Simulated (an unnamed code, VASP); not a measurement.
# Hf2Sc in VASP and in the unnamed code

The input POSCAR:

```
Hf2Sc
1.0
    5.2548670000      0.0000000000      0.0000000000
   -2.6274340000      4.5508530000      0.0000000000
    0.0000000000      0.0000000000      7.2224280000
Hf Sc
6 3
Direct
    0.1670000000      0.3340000000      0.0000000000
    0.8330000000      0.1670000000      0.6666700000
    0.6660000000      0.8330000000      0.3333300000
    0.8330000000      0.6660000000      0.0000000000
    0.1670000000      0.8330000000      0.6666700000
    0.3340000000      0.1670000000      0.3333300000
    0.5000000000      0.0000000000      0.0000000000
    0.5000000000      0.5000000000      0.6666700000
    0.0000000000      0.5000000000      0.3333300000
```

Contents of INCAR.step1:

```
ALGO = Normal
EDIFF = 1E-5
ENCUT = 550
GGA = PE
GGA_COMPAT = F
ISMEAR = -1
LASPH = T
LCHARG = F
LREAL = F
LWAVE = T
NBANDS = 56
NELM = 120
PREC = Accurate
SIGMA = 0.1
```

INCAR.step2

```
ALGO = Normal
EDIFF = 1E-6
ENCUT = 550
GGA_COMPAT = F
ISIF = 2
ISMEAR = -1
ISTART = 1
LASPH = T
LCHARG = F
LMIXTAU = T
LREAL = F
LWAVE = F
METAGGA = R2SCAN
NBANDS = 56
NELM = 120
PREC = Accurate
SIGMA = 0.1
```

Contents of KPOINTS:

```
k-points
0
Gamma
  8 8 5
```

Input for the unnamed code:

```yaml
crystal:
  lattice:
    - [5.254867, 0.0, 0.0]
    - [-2.627434, 4.550853, 0.0]
    - [0.0, 0.0, 7.222428]
  atoms:
    - { symbol: Hf, position: [0.167, 0.334, 0.0] }
    - { symbol: Hf, position: [0.833, 0.167, 0.66667] }
    - { symbol: Hf, position: [0.666, 0.833, 0.33333] }
    - { symbol: Hf, position: [0.833, 0.666, 0.0] }
    - { symbol: Hf, position: [0.167, 0.833, 0.66667] }
    - { symbol: Hf, position: [0.334, 0.167, 0.33333] }
    - { symbol: Sc, position: [0.5, 0.0, 0.0] }
    - { symbol: Sc, position: [0.5, 0.5, 0.66667] }
    - { symbol: Sc, position: [0.0, 0.5, 0.33333] }
  symmetry: { tolerance: 0.0003 }
kpoints:
  mp_grid: { grid: [8, 8, 5], shift: [0, 0, 0] }
  band_path:
    path:
      - [0.0, 0.0, 0.0]
      - [0.5, 0.0, 0.0]
      - [0.33333333, 0.33333333, 0.0]
      - [0.0, 0.0, 0.0]
      - [0.0, 0.0, 0.5]
      - [0.5, 0.0, 0.5]
      - [0.33333333, 0.33333333, 0.5]
      - [0.0, 0.0, 0.5]
      - [0.5, 0.0, 0.5]
      - [0.5, 0.0, 0.0]
      - [0.33333333, 0.33333333, 0.5]
    npoints: 6
magnetization:
  spin_polarized: false
scf:
  occupations: { method: fermi_dirac }
  lower_state_search: "off"
  max_iter: 200
hamiltonian:
  pseudopotentials: { kind: paw }
  xc: r2scan
basis:
  ecutwfc: 500
  fft_grid_basis: typed
output:
  forces: true
  stress: true
  eigenvalues: true
  bader: true
  populations: true
  elf: true
  write_potential: true
  volumetric_format: npy
  dos:
    e_range: [-12, 8]
    de: 0.05
    projected: { site_lists: { Hf: [Hf], Sc: [Sc] } }
checkpoint:
  read: saved_state
```

Alike in both runs: task single point; functional r2SCAN; k mesh 8 × 8 × 5; no spin polarisation.

|  | VASP | unnamed code |
| --- | --- | --- |
| version | VASP 6.6.1 | unnamed code |
| potentials or method | VASP PAW PBE potentials, release 64 (Hf_pv, Sc_sv) | PAW plane waves |
| plane-wave cutoff (eV) | 550 | 500 |
| occupations | fermi-dirac, width 0.1 eV | fermi-dirac |
| valence electrons in the cell | 93 | 189 |

|  | VASP | unnamed code | unnamed code less VASP |
| --- | --- | --- | --- |
| pressure (GPa) | 18.1 | 18.1 | -0.06 |
| traceless stress, the component that is largest in VASP (GPa) | 1.79 | 1.88 | +0.081 |
| rms of the force components (eV/Å) | 0.096 | 0.094 | -0.0019 |

VASP's potentials were made for PBE, not for r2SCAN. Atom by atom the forces differ by 0.002 eV/Å (rms over components). VASP's potentials hold 93 valence electrons a cell and the unnamed code's 189, so a difference there can come from the potentials and not from the codes. The unnamed code's warnings: structure snapped to symmetry.

Spin-orbit coupling is off throughout.
